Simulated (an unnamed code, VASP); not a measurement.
**One calculation of CuI, two programs**

The input INCAR:

```
SYSTEM = CuI
  ALGO = Normal
  EDIFF = 1E-6
  EDIFFG = -0.01
  ENCUT = 600
  GGA = PE
  IBRION = 2
  ISIF = 3
  ISMEAR = 0
  LASPH = .True.
  LCHARG = .False.
  LREAL = .False.
  LWAVE = .False.
  NELM = 100
  NSW = 100
  PREC = Accurate
  SIGMA = 0.05
```

KPOINTS

```
k-points
0
Gamma
  8 8 8
  0 0 0
```

Contents of POSCAR:

```
CuI
1.0
   -0.0397112423      2.6336955265      3.1295937456
    3.1909650255     -0.0733086543      3.1631911575
    3.2149611959      2.6912891088     -0.0973048247
Cu I
1 1
Direct
    0.7484923497      0.7505853825      0.7511315825
    0.0015076503     -0.0005853825     -0.0011315825
```

Input for the unnamed code:

```yaml
crystal:
  lattice:
    - [-0.0397112423, 2.6336955265, 3.1295937456]
    - [3.1909650255, -0.0733086543, 3.1631911575]
    - [3.2149611959, 2.6912891088, -0.0973048247]
  atoms:
    - { symbol: Cu, position: [0.7484923497, 0.7505853825, 0.7511315825] }
    - { symbol: I, position: [0.0015076503, -0.0005853825, -0.0011315825] }
basis:
  ecutwfc: 420
kpoints:
  mp_grid: { grid: [8, 8, 8] }
hamiltonian:
  xc: pbe
scf:
  occupations: { method: gaussian, width: 0.05 }
output:
  forces: true
  stress: true
  eigenvalues: true
relax:
  adjacent_minimum: "off"
  f_tol: 0.01
  max_steps: 80
  cell: { stress_tol: 0.1 }
```

Change from the starting cell: cell sheared at random, sigma 0.1, atoms nudged by 0.01 Å; relaxed back.

Alike in both runs: task relaxation of cell and atoms; functional PBE; k mesh 8 × 8 × 8; occupations gaussian, width 0.05 eV; no spin polarisation.

```csv
,VASP,unnamed code
version,VASP 6.6.1,unnamed code
potentials or method,"VASP PAW PBE potentials, release 64 (Cu, I), cutoff 600 eV","scalar-relativistic, plane waves, PAW"
valence electrons in the cell,18,36
```

The unnamed code gave:

| Property | Result |
| --- | --- |
| gap on the k mesh at the Fermi level, each at its own relaxed structure (eV) | 1.10 |
| relaxed volume (Å³/atom) | 28.08 |
| relaxed cell length with the largest relative difference (Å) | 4.299 |

Question: What did VASP give for the same quantities?

Answer: gap on the k mesh at the Fermi level, each at its own relaxed structure (eV): 1.12; relaxed volume (Å³/atom): 28.14; relaxed cell length with the largest relative difference (Å): 4.303.

VASP's potentials hold 18 valence electrons a cell and the unnamed code's 36, so a difference there can come from the potentials and not from the codes.

Neither program's run includes spin-orbit coupling.

Time and hardware:

|  | unnamed code | VASP |
| --- | --- | --- |
| wall time | 260 s | not given |
| run on | 1 thread | 1 core |
| processor | Arm Neoverse V2 | AMD EPYC 7R43 (Zen 3) |
| launch command | `dft run input.yaml --threads 1 --pin off --max-ram 2560MiB --backend cpu --events-out ev --progress --plain --runs-dir out` | `mpirun -np 1 vasp_std > vasp.out` |

Each run was timed once on a shared host, so it is rough. The unnamed code's time covers its whole relaxation, of 9 steps. The unnamed code was a development build. These times show the scale of the cost.
